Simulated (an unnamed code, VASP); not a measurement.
One calculation of AlCo, two programs

```xyz
2
Lattice="2.8523 0.0000 0.0000 0.0000 2.8523 0.0000 0.0000 0.0000 2.8523" Properties=species:S:1:pos:R:3 pbc="T T T"
Al    1.4261    1.4261    1.4261
Co    0.0000    0.0000    0.0000
```

Change from the starting cell: the structure that the rattled rock salt type (Fm-3m, No. 225) fell into.

Alike in both runs: task relaxation of cell and atoms; functional PBE; k mesh 20 × 20 × 20; occupations gaussian, width 0.1 eV; no spin polarisation.

```csv
,VASP,unnamed code
version,VASP 6.6.1,unnamed code
potentials or method,"VASP PAW PBE potentials, release 64 (Al, Co)","scalar-relativistic, plane waves, PAW"
plane-wave cutoff (eV),600,420
valence electrons in the cell,12,20
```

```tsv
	VASP	unnamed code	unnamed code less VASP
gap on the k mesh at the Fermi level, each at its own relaxed structure (eV)	none	none	-
relaxed volume (Å³/atom)	11.59	11.60	+0.010
relaxed length of the cell vector where the two differ most in proportion (Å)	2.851	2.852	+0.0009
```

A gap of «none» marks a metal or a gap that the smearing closes. VASP's potentials hold 12 valence electrons a cell and the unnamed code's 20, so a difference there can come from the potentials and not from the codes.

Run times:

- unnamed code: 29 s of wall time on 1 thread of an Intel Xeon Platinum 8259CL (Skylake/Cascade Lake), started by `dft run input.yaml --threads 1 --pin off --max-ram 2560MiB --backend cpu --events-out ev --progress --plain --runs-dir out`.

Each time is that of a single run on a shared host, so it is rough. The unnamed code's time covers its whole relaxation, of 3 steps. The unnamed code was a development build.
